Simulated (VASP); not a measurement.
Set up this calculation in VASP 6.6.1, as the native input.

* Task: single point
* Functional: PBE
* Potentials or basis: VASP PAW PBE potentials, release 64 (Ru_pv)
* Cutoff: 520 eV
* k mesh: 12 × 12 × 6
* Occupations: gaussian, width 0.1 eV
* Spin: no spin polarisation
* Dipole correction: no
* Further INCAR settings: ALGO = Fast; EDIFF = 1e-07; NBANDS = 51

The structure of Ru lies in POSCAR:

```
Ru
1.0
    2.1342321635     -3.6965985423      0.0000000000
   -4.2684643270      0.0000000000      0.0000000000
    0.0000000000      0.0000000000     -5.3639323747
Ru
6
Direct
    1.0000000000      0.0000000000      0.5000000000
    1.0000000000      0.0000000000      0.0000000000
    0.3333333333      0.6666666667      0.2500000000
    0.3333333333      0.6666666667      0.7500000000
    0.6666666667      0.3333333333      0.2500000000
    0.6666666667      0.3333333333      0.7500000000
```

This isn't the form of Ru at room conditions, which is hcp.

One way to write it, as run:

INCAR

```
PREC     = Accurate       # precision mode
ENCUT    = 520            # plane-wave cutoff, eV
EDIFF    = 1E-7           # SCF threshold, eV
ISMEAR   = 0              # smearing method
SIGMA    = 0.1            # smearing width, eV
LREAL    = False          # projectors in reciprocal space
LASPH    = True           # aspherical terms in the spheres
NELM     = 100            # most SCF steps
ALGO     = Fast           # electronic algorithm
ISIF     = 2              # what is computed and relaxed
LWAVE    = False          # write WAVECAR
LCHARG   = False          # write CHGCAR
GGA      = PE             # functional
NBANDS   = 51             # bands
```

KPOINTS

```
Automatic mesh
0
Gamma
  12 12 6
```

Potentials or basis: VASP PAW PBE potentials, release 64 (Ru_pv).

Launch:

```bash
$ cat potpaw_PBE.64/Ru_pv/POTCAR > POTCAR
$ mpirun -np 1 vasp_std > vasp.out
```

It gave:

The pressure is 0.0 GPa and the band gap on the k mesh is zero (bands 42 and 43 overlap by 0.80 eV).

Wall time 2.3 min on 1 thread of Intel(R) Xeon(R) 6975P-C (Granite Rapids), with other jobs on the host, peak memory 0.34 GiB.
